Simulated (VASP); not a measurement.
A run of VASP 6.6.1:

Contents of INCAR:

```
SYSTEM = C
PREC = Accurate
ENCUT = 600
EDIFF = 1E-6
ISMEAR = 0
SIGMA = 0.1
LREAL = .FALSE.
LASPH = .TRUE.
NELM = 200
ALGO = Normal
ISIF = 2
LWAVE = .FALSE.
LCHARG = .FALSE.
ISPIN = 2
MAGMOM = 1 1 1
LORBIT = 11
GGA = PE
NBANDS = 17
GGA_COMPAT = .FALSE.
```

KPOINTS

```
regular mesh
0
G
  6 6 6
  0 0 0
```

The input POSCAR:

```
C
1.0
    0.0000000000      2.1661266749      2.1661266749
    2.1661266749      0.0000000000      2.1661266749
    2.1661266749      2.1661266749      0.0000000000
C
3
Direct
    0.0000000000      0.0000000000      0.0000000000
    0.7500000000      0.7500000000      0.7500000000
    0.2500000000      0.2500000000      0.2500000000
```

Potentials or basis: VASP PAW PBE potentials, release 64 (C).

The run is started by

```sh
$ cat potpaw_PBE.64/C/POTCAR > POTCAR
$ mpirun -np 1 vasp_std > vasp.out
```

Hardware: 1 thread of Intel Xeon 8481C, with other jobs on the host.

Task: How long does it take, and how much memory?

Result: It took 13 s on 1 thread of Intel Xeon 8481C, with other jobs on the host, peak memory 0.14 GiB. Counts: scf iterations 14, k points 16.
